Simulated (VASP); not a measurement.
# Al3GaSb4 (P3m1) in VASP: single point with PBE

Aim: the single point of Al3GaSb4 with PBE.

Program: VASP 6.6.1. These are calculated values, not measurements. Logs are shortened: lines on timing, memory, paths and dates and some standing lists are left out, and cuts for length are marked.

**1. The cell of the first run**

It takes space group P3m1 (No. 156, trigonal). Conventional cell: a = 4.387 Å, b = 4.387 Å, c = 14.449 Å, α = 90.00°, β = 90.00°, γ = 120.00°. Al (site symmetry 3m) has 4 Sb at 2.69 to 2.70 Å within 3.5 Å. Al (site symmetry 3m) has 4 Sb at 2.69 to 2.71 Å within 3.5 Å. Within 3.5 Å of Al (site symmetry 3m) lie 4 Sb at 2.69 to 2.71 Å. Ga (site symmetry 3m) has 4 Sb at 2.69 to 2.70 Å within 3.5 Å. Sb (site symmetry 3m) has 4 Al at 2.69 to 2.70 Å within 3.5 Å. Sb (site symmetry 3m) has 3 Al at 2.69 Å and 1 Ga at 2.70 Å within 3.5 Å. Sb (site symmetry 3m) has 4 Al at 2.69 to 2.71 Å within 3.5 Å. Within 3.5 Å of Sb (site symmetry 3m) lie 3 Ga at 2.69 Å and 1 Al at 2.71 Å.

**2. Single point, PBE**

INCAR reads:

```
SYSTEM = Al3GaSb4
PREC     = Accurate       ! precision mode
ENCUT    = 520            ! plane-wave cutoff, eV
EDIFF    = 1E-6           ! SCF threshold, eV
ISMEAR   = 0              ! smearing method
SIGMA    = 0.02           ! smearing width, eV
LREAL    = .FALSE.        ! projectors in reciprocal space
LASPH    = .TRUE.         ! aspherical terms in the spheres
NELM     = 60             ! most SCF steps
ALGO     = Normal         ! electronic algorithm
ISIF     = 2              ! what is computed and relaxed
LWAVE    = .FALSE.        ! write WAVECAR
LCHARG   = .FALSE.        ! write CHGCAR
GGA      = PE             ! functional
NBANDS   = 31             ! bands
```

KPOINTS reads:

```
Automatic mesh
0
G
  12 12 4
  0 0 0
```

POSCAR reads:

```
Al3GaSb4
1.0
    4.3867066264      0.0000000000      0.0000000000
   -2.1933533132      3.7989993774      0.0000000000
    0.0000000000      0.0000000000     14.4492738596
Al Ga Sb
3 1 4
Direct
    0.6666666667      0.3333333333      0.2501913266
    0.3333333333      0.6666666667      0.9998791600
    0.3333333333      0.6666666667      0.5002530867
    0.6666666667      0.3333333333      0.7505665739
    0.6666666667      0.3333333333      0.4373296002
    0.6666666667      0.3333333333      0.9373121156
    0.3333333333      0.6666666667      0.1871384181
    0.3333333333      0.6666666667      0.6875296389
```

Potentials or basis: VASP PAW PBE potentials, release 64 (Al, Ga_d, Sb).

Launch:

```console
$ cat potpaw_PBE.64/Al/POTCAR potpaw_PBE.64/Ga_d/POTCAR potpaw_PBE.64/Sb/POTCAR > POTCAR
$ mpirun -np 1 vasp_std > vasp.out
```

OUTCAR:

```text
SYSTEM = Al3GaSb4
   PREC = Accurate
   ENCUT = 520
   EDIFF = 1E-6
   ISMEAR = 0
   LREAL = .FALSE.
   LASPH = .TRUE.
   NELM = 60
   ISIF = 2
   GGA = PE

 ion  position               nearest neighbor table
   1  0.667  0.333  0.250-   7 2.69   7 2.69   7 2.69   5 2.70
   2  0.333  0.667  1.000-   6 2.69   6 2.69   6 2.69   7 2.71
   3  0.333  0.667  0.500-   5 2.69   5 2.69   5 2.69   8 2.71
   4  0.667  0.333  0.751-   8 2.69   8 2.69   8 2.69   6 2.70
   5  0.667  0.333  0.437-   3 2.69   3 2.69   3 2.69   1 2.70
   6  0.667  0.333  0.937-   2 2.69   2 2.69   2 2.69   4 2.70
   7  0.333  0.667  0.187-   1 2.69   1 2.69   1 2.69   2 2.71
   8  0.333  0.667  0.688-   4 2.69   4 2.69   4 2.69   3 2.71

  LATTYP: Found a hexagonal cell.
 ALAT       =     4.3867066264
 C/A-ratio  =     3.2938774097

  Lattice vectors:

 A1 = (   4.3867066264,   0.0000000000,   0.0000000000)
 A2 = (  -2.1933533132,   3.7989993774,   0.0000000000)
 A3 = (   0.0000000000,   0.0000000000,  14.4492738596)

Analysis of symmetry for initial positions (statically):
=====================================================================
 Subroutine PRICEL returns:
 Original cell was already a primitive cell.

 Routine SETGRP: Setting up the symmetry group for a
 hexagonal supercell.

 Subroutine GETGRP returns: Found  6 space group operations
 (whereof  6 operations were pure point group operations)
 out of a pool of 24 trial point group operations.

The static configuration has the point symmetry C_3v.

Analysis of symmetry for dynamics (positions and initial velocities):
=====================================================================
 Subroutine PRICEL returns:
 Original cell was already a primitive cell.

 Routine SETGRP: Setting up the symmetry group for a
 hexagonal supercell.

 Subroutine GETGRP returns: Found  6 space group operations
 (whereof  6 operations were pure point group operations)
 out of a pool of 24 trial point group operations.

The dynamic configuration has the point symmetry C_3v.

 Subroutine INISYM returns: Found  6 space group operations
 (whereof  6 operations are pure point group operations),
 and found     1 'primitive' translations

----------------------------------------------------------------------------------------

                                     Primitive cell

  volume of cell :     240.7985

  direct lattice vectors                    reciprocal lattice vectors
     4.386706626  0.000000000  0.000000000     0.227961449  0.131613604  0.000000000
    -2.193353313  3.798999377  0.000000000     0.000000000  0.263227208  0.000000000
     0.000000000  0.000000000 14.449273860     0.000000000  0.000000000  0.069207630

  length of vectors
     4.386706626  4.386706626 14.449273860     0.263227208  0.263227208  0.069207630

  position of ions in fractional coordinates (direct lattice)
     0.666666667  0.333333333  0.250191327
     0.333333333  0.666666667  0.999879160
     0.333333333  0.666666667  0.500253087
     0.666666667  0.333333333  0.750566574
     0.666666667  0.333333333  0.437329600
     0.666666667  0.333333333  0.937312116
     0.333333333  0.666666667  0.187138418
     0.333333333  0.666666667  0.687529639

  ion indices of the primitive-cell ions
   primitive index   ion index
                 1           1
                 2           2
                 3           3
                 4           4
                 5           5
                 6           6
                 7           7
                 8           8

----------------------------------------------------------------------------------------

 KPOINTS: Automatic mesh

Automatic generation of k-mesh.
 Grid dimensions read from file:
 generate k-points for:   12   12    4

 Generating k-lattice:

  Cartesian coordinates                     Fractional coordinates (reciprocal lattice)
     0.018996787  0.010967800  0.000000000     0.083333333 -0.000000000  0.000000000
     0.000000000  0.021935601  0.000000000     0.000000000  0.083333333  0.000000000
     0.000000000  0.000000000  0.017301908     0.000000000  0.000000000  0.250000000

  Length of vectors
     0.021935601  0.021935601  0.017301908

  Shift w.r.t. Gamma in fractional coordinates (k-lattice)
     0.000000000  0.000000000  0.000000000

 Subroutine IBZKPT returns following result:
 ===========================================

 Found     69 irreducible k-points:

 Following reciprocal coordinates:
            Coordinates               Weight
  0.000000  0.000000  0.000000      1.000000
  0.083333 -0.000000  0.000000      6.000000
  0.166667 -0.000000  0.000000      6.000000
  0.250000  0.000000  0.000000      6.000000
  0.333333 -0.000000  0.000000      6.000000
  0.416667 -0.000000  0.000000      6.000000
[... 16 lines left out ...]
  0.166667 -0.000000  0.250000      6.000000
  0.000000  0.166667  0.250000      6.000000
 [... further k-points ...]
   k-points           NKPTS =     69   k-points in BZ     NKDIM =     69   number of bands    NBANDS=     31
   number of dos      NEDOS =    301   number of ions     NIONS =      8
   total plane-waves  NPLWV = 139968
   dimension x,y,z NGX =    36 NGY =   36 NGZ =  108
   dimension x,y,z NGXF=    72 NGYF=   72 NGZF=  216
   ions per type =               3   1   4
   NGX,Y,Z   is equivalent  to a cutoff of  13.64, 13.64, 12.43 a.u.
   NGXF,Y,Z  is equivalent  to a cutoff of  27.29, 27.29, 24.85 a.u.
 SYSTEM =  Al3GaSb4
   PREC   = accura    normal or accurate (medium, high low for compatibility)
   ISTART =      0    job   : 0-new  1-cont  2-samecut
   ICHARG =      2    charge: 1-file 2-atom 10-const
   ISPIN  =      1    spin polarized calculation?
   LNONCOLLINEAR =      F non collinear calculations
   LSORBIT =      F    spin-orbit coupling
   LASPH  =      T    aspherical Exc in radial PAW
   ENCUT  =  520.0 eV  38.22 Ry    6.18 a.u.   8.16  8.16 26.87*2*pi/ulx,y,z
   NELM   =     60;   NELMIN=  2; NELMDL= -5     # of ELM steps
   EDIFF  = 0.1E-05   stopping-criterion for ELM
   LREAL  =      F    real-space projection
   EDIFFG = 0.1E-04   stopping-criterion for IOM
   NSW    =      0    number of steps for IOM
   IBRION =     -1    ionic relax: 0-MD 1-quasi-New 2-CG
   NFREE  =      0    steps in history (QN), initial steepest desc. (CG)
   ISIF   =      2    stress and relaxation
   ISYM   =      2    0-nonsym 1-usesym 2-fastsym
   POTIM  = 0.5000    time-step for ionic-motion
   TEBEG  =    0.0;   TEEND  =   0.0 temperature during run
   PSTRESS=    0.0 pullay stress
   NELECT =      42.0000    total number of electrons
   NUPDOWN=      -1.0000    fix difference up-down
   EMIN   =  10.00;   EMAX   =-10.00  energy-range for DOS
   EFERMI =   0.00;   METHOD = LEGACY
   ISMEAR =     0;   SIGMA  =   0.02  broadening in eV -4-tet -1-fermi 0-gaus
   EFERMI_NEDOS =   21; number of points for ismear=-14 and -15
   IALGO  =     38    algorithm
   IMIX   =      4    mixing-type and parameters
     AMIX     =   0.40;   BMIX     =  1.00
     AMIX_MAG =   1.60;   BMIX_MAG =  1.00
  volume/ion in A,a.u.               =      30.10       203.12
  Fermi-wavevector in a.u.,A,eV,Ry     =   0.914689  1.728511 11.383388  0.836655
  Thomas-Fermi vector in A             =   2.039344
   LORBIT       =      0    0 simple, 1 ext, 2 COOP (PROOUT), +10 PAW based schemes
   GGA     = PE    functional components
   LHFCALC =     F    Hartree Fock is set to
   AEXX    =    0.0000 exact exchange contribution
   IVDW    =     0    specifies the selected vdW correction
   LEPSILON=     F    determine dielectric tensor
   LRPA    =     F    only Hartree local field effects (RPA)
 non-spin polarized calculation
 Gauss-broadening in eV      SIGMA  =   0.02
  energy-cutoff  :      520.00
  volume of cell :      240.80
 maximum number of plane-waves:      6516
 NGX is ok and might be reduce to    36
   NGX = 17   NGY = 17   NGZ = 53

 number of electron      41.9999998 magnetization

 Free energy of the ion-electron system (eV)
  ---------------------------------------------------
  ext. energy  EPLUGINS =         0.00000000
  ---------------------------------------------------
  free energy    TOTEN  =       -31.94016201 eV

  energy without entropy =      -31.94016201  energy(sigma->0) =      -31.94016201

 E-fermi :   4.6223     XC(G=0):  -8.5798

 val. band max:        4.5216876857   @ k =   0.0000   0.0000   0.0000
 cond. band min:       4.9066223474   @ k =   0.0000   0.0000   0.0000
 fundamental gap:      0.3849346617
 Fermi energy:         4.6222542598

 k-point     1 :       0.0000    0.0000    0.0000
  band No.  band energies     occupation
      1     -10.3296      2.00000
      2     -10.3147      2.00000
      3     -10.3147      2.00000
      4     -10.2774      2.00000
      5     -10.2774      2.00000
      6      -6.2868      2.00000
[... 23 lines left out ...]
     30       7.9008      0.00000
     31       7.9971      0.00000

 k-point     2 :       0.0833   -0.0000    0.0000
  band No.  band energies     occupation
      1     -10.3298      2.00000
      2     -10.3151      2.00000
      3     -10.3140      2.00000
      4     -10.2778      2.00000
      5     -10.2774      2.00000
      6      -6.2298      2.00000
[... 23 lines left out ...]
     30       7.8868      0.00000
     31       8.1079      0.00000

 k-point     3 :       0.1667   -0.0000    0.0000
  band No.  band energies     occupation
      1     -10.3310      2.00000
      2     -10.3154      2.00000
      3     -10.3120      2.00000
      4     -10.2787      2.00000
      5     -10.2772      2.00000
      6      -6.0623      2.00000
[... 23 lines left out ...]
     30       8.1336      0.00000
     31       8.6387      0.00000

 k-point     4 :       0.2500    0.0000    0.0000
  band No.  band energies     occupation
      1     -10.3338      2.00000
      2     -10.3148      2.00000
      3     -10.3094      2.00000
      4     -10.2799      2.00000
      5     -10.2768      2.00000
      6      -5.7960      2.00000
[... 635 lines left out ...]
     30       7.8709      0.00000
     31       8.1716      0.00000

 k-point    23 :       0.1667   -0.0000    0.2500
  band No.  band energies     occupation
      1     -10.3310      2.00000
      2     -10.3154      2.00000
      3     -10.3120      2.00000
      4     -10.2787      2.00000
      5     -10.2772      2.00000
      6      -6.0345      2.00000
[... 23 lines left out ...]
     30       8.3478      0.00000
     31       8.4129      0.00000

 k-point    24 :       0.0000    0.1667    0.2500
  band No.  band energies     occupation
      1     -10.3310      2.00000
      2     -10.3154      2.00000
      3     -10.3120      2.00000
      4     -10.2787      2.00000
      5     -10.2772      2.00000
      6      -6.0345      2.00000
[... 23 lines left out ...]
     30       8.3523      0.00000
     31       8.5207      0.00000

 [... further k-points ...]
[... 5 lines left out ...]
  --------------------------------------------------------------------------------------
  -------------------------------------------------------------------------------------
  Total        0.2227037      0.2227037      0.2274117     -0.0000000      0.0000000      0.0000000
  in kB        1.4817818      1.4817818      1.5131064     -0.0000000      0.0000000      0.0000000
  external PRESSURE =       1.4922234 kB  Pullay stress =       0.0000000 kB

 VOLUME and BASIS-vectors are now :
 -----------------------------------------------------------------------------
  energy-cutoff  :      520.00
  volume of cell :      240.80
      direct lattice vectors                 reciprocal lattice vectors
     4.386706626  0.000000000  0.000000000     0.227961449  0.131613604  0.000000000
    -2.193353313  3.798999377  0.000000000     0.000000000  0.263227208  0.000000000
     0.000000000  0.000000000 14.449273860     0.000000000  0.000000000  0.069207630

 POSITION                                       TOTAL-FORCE (eV/Angst)
 -----------------------------------------------------------------------------------
      2.19335      1.26633      3.61508        -0.000000     -0.000000      0.001089
     -0.00000      2.53267     14.44753        -0.000000     -0.000000      0.000926
     -0.00000      2.53267      7.22829        -0.000000     -0.000000      0.003156
      2.19335      1.26633     10.84514         0.000000      0.000000      0.000996
      2.19335      1.26633      6.31910        -0.000000     -0.000000     -0.001428
      2.19335      1.26633     13.54348        -0.000000     -0.000000     -0.010785
     -0.00000      2.53267      2.70401        -0.000000     -0.000000     -0.001056
     -0.00000      2.53267      9.93430         0.000000     -0.000000      0.007102
 -----------------------------------------------------------------------------------
    total drift:                               -0.000001      0.000000     -0.004499

  FREE ENERGIE OF THE ION-ELECTRON SYSTEM (eV)
  ---------------------------------------------------
  free  energy   TOTEN  =       -31.9401620054 eV

  energy  without entropy=      -31.9401620054  energy(sigma->0) =      -31.94016201
```

It took 6.3 min on 1 thread of AMD EPYC 7R13 (Zen 3), shared host; peak memory 0.68 GiB.

What came out:

* Free energy: -31.9402 eV
* Pressure: 0.1 GPa
* Largest force: 0.011 eV/Å
* Band gap on the k mesh: 0.38 eV, direct

Forces in eV/Å, atoms in the order of the input:
```
Al   0.000  0.000  0.001
Al   0.000  0.000  0.001
Al   0.000  0.000  0.003
Ga   0.000  0.000  0.001
Sb   0.000  0.000 -0.001
Sb   0.000  0.000 -0.011
Sb   0.000  0.000 -0.001
Sb   0.000  0.000  0.007
```

Levels at points of the mesh, in eV from the valence-band top:
```tsv
k point	band 19	band 20	band 21	band 22	band 23	band 24
(0.00, 0.00, 0.00)	-0.18	0.00	0.00	0.38	1.01	1.41
(0.50, 0.00, 0.00)	-1.77	-1.74	-1.03	0.92	1.14	1.26
(0.00, 0.00, 0.50)	-0.28	-0.14	-0.14	0.60	1.03	1.71
(0.50, 0.00, 0.50)	-1.62	-1.31	-1.25	0.95	1.23	1.27
```

Caveat: spin-orbit coupling is left out, which moves the levels of the heavy elements.
